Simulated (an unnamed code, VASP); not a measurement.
# HfO2 in VASP and in the unnamed code

POSCAR

```
HfO2
1.0
    4.9834306497      0.0000000000      0.0000000000
    0.0000000000      4.9834306497      0.0000000000
    0.0000000000      0.0000000000      3.3166103101
Hf O
2 4
Direct
    0.0000000000      0.0000000000      0.0000000000
    0.5000000000      0.5000000000      0.5000000000
    0.3073718625      0.3073718625      0.0000000000
    0.1926281375      0.8073718625      0.5000000000
    0.8073718625      0.1926281375      0.5000000000
    0.6926281375      0.6926281375      0.0000000000
```

Contents of INCAR.step1:

```
ALGO = Normal ; EDIFF = 1E-5
ENCUT = 660 ; GGA = PE
GGA_COMPAT = False ; ISMEAR = 0
LASPH = True ; LCHARG = False
LREAL = False ; LWAVE = True
NBANDS = 31 ; NELM = 120
PREC = Accurate ; SIGMA = 0.01
```

Contents of INCAR.step2:

```
ALGO = Normal ; EDIFF = 1E-6
ENCUT = 660 ; GGA_COMPAT = False
ISIF = 2 ; ISMEAR = 0
ISTART = 1 ; LASPH = True
LCHARG = True ; LELF = True
LMIXTAU = True ; LREAL = False
LVHAR = True ; LWAVE = False
METAGGA = R2SCAN ; NBANDS = 31
NELM = 120 ; PREC = Accurate
SIGMA = 0.01
```

KPOINTS

```
k-points
0
Gamma
  6 6 8
```

Input for the unnamed code:

```yaml
crystal:
  lattice:
    - [4.9834306497, 0.0, 0.0]
    - [0.0, 4.9834306497, 0.0]
    - [0.0, 0.0, 3.3166103101]
  atoms:
    - { symbol: Hf, position: [0.0, 0.0, 0.0] }
    - { symbol: Hf, position: [0.5, 0.5, 0.5] }
    - { symbol: O, position: [0.3073718625, 0.3073718625, 0.0] }
    - { symbol: O, position: [0.1926281375, 0.8073718625, 0.5] }
    - { symbol: O, position: [0.8073718625, 0.1926281375, 0.5] }
    - { symbol: O, position: [0.6926281375, 0.6926281375, 0.0] }
kpoints:
  mp_grid: { grid: [6, 6, 8] }
  band_path:
    path:
      - [0.0, 0.0, 0.0]
      - [0.0, 0.5, 0.0]
      - [0.5, 0.5, 0.0]
      - [0.0, 0.0, 0.5]
      - [0.0, 0.5, 0.5]
      - [0.5, 0.5, 0.5]
    npoints: 1
hamiltonian:
  xc: r2scan
scf:
  occupations: { method: fixed }
  n_extra_bands: 5
output:
  forces: true
  stress: true
  eigenvalues: true
```

Change from the starting cell: hydrostatic strain +3.0%.

Alike in both runs: task single point; functional r2SCAN; k mesh 6 × 6 × 8; no spin polarisation.

|  | VASP | unnamed code |
| --- | --- | --- |
| version | VASP 6.6.1 | unnamed code |
| potentials or method | VASP PAW PBE potentials, release 64 (Hf_pv, O) | plane waves, PAW |
| plane-wave cutoff (eV) | 660 | 500 |
| occupations | gaussian, width 0.01 eV | fixed |
| valence electrons in the cell | 44 | 76 |

|  | VASP | unnamed code | unnamed code less VASP |
| --- | --- | --- | --- |
| gap on the k mesh at the Fermi level (eV) | 4.23 | 4.29 | +0.060 |
| pressure (GPa) | -19.8 | -16.8 | +2.95 |
| traceless stress, the component that is largest in VASP (GPa) | -3.59 | -2.98 | +0.612 |
| rms of the force components (eV/Å) | 0.027 | 0.001 | -0.0261 |

VASP's potentials were made for PBE, not for r2SCAN. Atom by atom the forces differ by 0.027 eV/Å (rms over components). VASP's potentials hold 44 valence electrons a cell and the unnamed code's 76, so a difference there can come from the potentials and not from the codes.

Neither program's run includes spin-orbit coupling.

Time and hardware:

- unnamed code: 9.4 s of wall time on 2 threads of an AMD EPYC 7R13 (Zen 3), started by `dft run input.yaml --threads 2 --pin off --max-ram 20275MiB --backend cpu --events-out ev --progress --plain --runs-dir out`.

Each run was timed once on a shared host, so it is rough. A run may also have computed things that aren't shown. The unnamed code was a development build.
